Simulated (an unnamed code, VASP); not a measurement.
## One calculation of Hf, two programs

INCAR

```
PREC     = Accurate       # precision mode
ENCUT    = 520            # plane-wave cutoff, eV
EDIFF    = 1E-7           # SCF threshold, eV
ISMEAR   = -1             # smearing method
SIGMA    = 0.05           # smearing width, eV
LREAL    = F              # projectors in reciprocal space
LASPH    = T              # aspherical terms in the spheres
NELM     = 80             # most SCF steps
ALGO     = Normal         # electronic algorithm
ISIF     = 2              # what is computed and relaxed
LWAVE    = F              # write WAVECAR
LCHARG   = F              # write CHGCAR
LDIPOL   = T            
IDIPOL   = 3            
DIPOL    = 0.5 0.5 0.500
NBANDS   = 39             # bands
```

File KPOINTS:

```
Automatic mesh
0
Gamma
  12 8 1
```

File POSCAR:

```
Hf
1.0
    3.1190139511      0.0000000000      0.0000000000
    0.0000000000      4.9418267784      0.0000000000
    0.0000000000      0.0000000000     22.3027000000
Hf
6
Direct
    0.7500000000      0.7500000000      0.3587015829
    0.2500000000      0.2500000000      0.3990725595
    0.2500000000      0.7500000000      0.4798145117
    0.7500000000      0.2500000000      0.5201854883
    0.7500000000      0.7500000000      0.6009274405
    0.2500000000      0.2500000000      0.6412984171
```

Input for the unnamed code:

```yaml
crystal:
  lattice:
    - [3.1190139511, 0.0, 0.0]
    - [0.0, 4.9418267784, 0.0]
    - [0.0, 0.0, 22.3027]
  atoms:
    - { symbol: Hf, position: [0.75, 0.75, 0.3587015829] }
    - { symbol: Hf, position: [0.25, 0.25, 0.3990725595] }
    - { symbol: Hf, position: [0.25, 0.75, 0.4798145117] }
    - { symbol: Hf, position: [0.75, 0.25, 0.5201854883] }
    - { symbol: Hf, position: [0.75, 0.75, 0.6009274405] }
    - { symbol: Hf, position: [0.25, 0.25, 0.6412984171] }
kpoints:
  mp_grid: { grid: [12, 8, 1] }
scf:
  occupations: { method: fermi_dirac, width: 0.05 }
hamiltonian:
  xc: lda
  pseudopotentials: { kind: all_electron, lapw: { basis_error: 0.001 } }
output:
  forces: true
  stress: true
  eigenvalues: true
  populations: true
  dos: { projected: true, de: 0.2, e_range: [-14, 8] }
efield:
  axis: 3
  amplitude: 0
  dipole_correction: true
```

Alike in both runs: task single point; functional LDA; k mesh 12 × 8 × 1; occupations fermi-dirac, width 0.05 eV; no spin polarisation.

|  | VASP | unnamed code |
| --- | --- | --- |
| version | VASP 6.6.1 | unnamed code |
| potentials or method | VASP PAW LDA potentials, release 64 (Hf_pv), cutoff 520 eV | all-electron LAPW, scalar-relativistic |

```csv
,VASP,unnamed code,unnamed code less VASP
rms of the force components (eV/Å),0.242,0.236,-0.0059
```

LDA's correlation is that of Perdew and Zunger in VASP and of Perdew and Wang (1992) in the unnamed code. Atom by atom the forces differ by 0.006 eV/Å (rms over components). The unnamed code ran all-electron here, and VASP with PAW potentials.

Spin-orbit coupling is off throughout.

Cost of the runs:

|  | unnamed code | VASP |
| --- | --- | --- |
| wall time | 7.0 min | not given |
| run on | 2 threads | 1 core |
| processor | Arm Neoverse V2 | Intel Xeon 6975P-C (Granite Rapids) |
| launch command | `dft run input.yaml --threads 2 --pin off --max-ram 4096MiB --backend cpu --events-out ev --progress --plain --runs-dir out` | `mpirun -np 1 vasp_std > vasp.out` |

Each run was timed once on a shared host, so it is rough. A time includes anything else that the run computed. The unnamed code was a development build.
